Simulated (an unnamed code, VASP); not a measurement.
**Na: VASP beside the unnamed code**

Contents of INCAR:

```
SYSTEM = Na
PREC     = Accurate       ! precision mode
ENCUT    = 520            ! plane-wave cutoff, eV
EDIFF    = 1E-6           ! SCF threshold, eV
ISMEAR   = 0              ! smearing method
SIGMA    = 0.15           ! smearing width, eV
LREAL    = .FALSE.        ! projectors in reciprocal space
LASPH    = .TRUE.         ! aspherical terms in the spheres
NELM     = 80             ! most SCF steps
ALGO     = Normal         ! electronic algorithm
ISIF     = 2              ! what is computed and relaxed
LWAVE    = .FALSE.        ! write WAVECAR
LCHARG   = .FALSE.        ! write CHGCAR
GGA      = PS             ! functional
NBANDS   = 14             ! bands
```

KPOINTS

```
Automatic mesh
0
G
  12 12 8
  0 0 0
```

Contents of POSCAR:

```
Na
1.0
    3.8800110275      0.0000000000      0.0000000000
   -1.9400055138      3.3601881168      0.0000000000
    0.0000000000      0.0000000000      6.1540000000
Na
2
Direct
    0.3333333333      0.6666666667      0.2500000000
    0.6666666667      0.3333333333      0.7500000000
```

Input for the unnamed code:

```yaml
crystal:
  lattice:
    - [3.8800110275, 0.0, 0.0]
    - [-1.9400055138, 3.3601881168, 0.0]
    - [0.0, 0.0, 6.154]
  atoms:
    - { symbol: Na, position: [0.3333333333, 0.6666666667, 0.25] }
    - { symbol: Na, position: [0.6666666667, 0.3333333333, 0.75] }
basis:
  ecutwfc: 420
kpoints:
  mp_grid: { grid: [12, 12, 8] }
hamiltonian:
  xc: pbesol
scf:
  occupations: { method: gaussian, width: 0.15 }
output:
  forces: true
  stress: true
  eigenvalues: true
```

Change from the starting cell: strain +0.030 along x and y, +0.000 along z, atoms carried along.

Alike in both runs: task single point; functional PBEsol; k mesh 12 × 12 × 8; occupations gaussian, width 0.15 eV; no spin polarisation.

|  | VASP | unnamed code |
| --- | --- | --- |
| version | VASP 6.6.1 | unnamed code |
| potentials or method | VASP PAW PBE potentials, release 64 (Na_pv) | scalar-relativistic, plane waves, PAW |
| plane-wave cutoff (eV) | 520 | 420 |
| valence electrons in the cell | 14 | 18 |

|  | VASP | unnamed code | unnamed code less VASP |
| --- | --- | --- | --- |
| gap on the k mesh at the Fermi level (eV) | none | none | - |
| pressure (GPa) | -0.6 | -0.6 | -0.03 |
| traceless stress, the component that is largest in VASP (GPa) | 0.13 | 0.13 | 0.000 |

VASP's potentials were made for PBE, not for PBEsol. A gap of «none» marks a metal or a gap that the smearing closes. VASP's potentials hold 14 valence electrons a cell and the unnamed code's 18, so a difference there can come from the potentials and not from the codes.

Cost of the runs:

- unnamed code: 6.9 s of wall time on 1 thread of an Arm Neoverse N1, started by `dft run input.yaml --threads 1 --pin off --max-ram 2560MiB --backend cpu --events-out ev --progress --plain --runs-dir out`.

Each time is that of a single run on a shared host, so it is rough. A time includes anything else that the run computed. The unnamed code was a development build. These times show the scale of the cost.
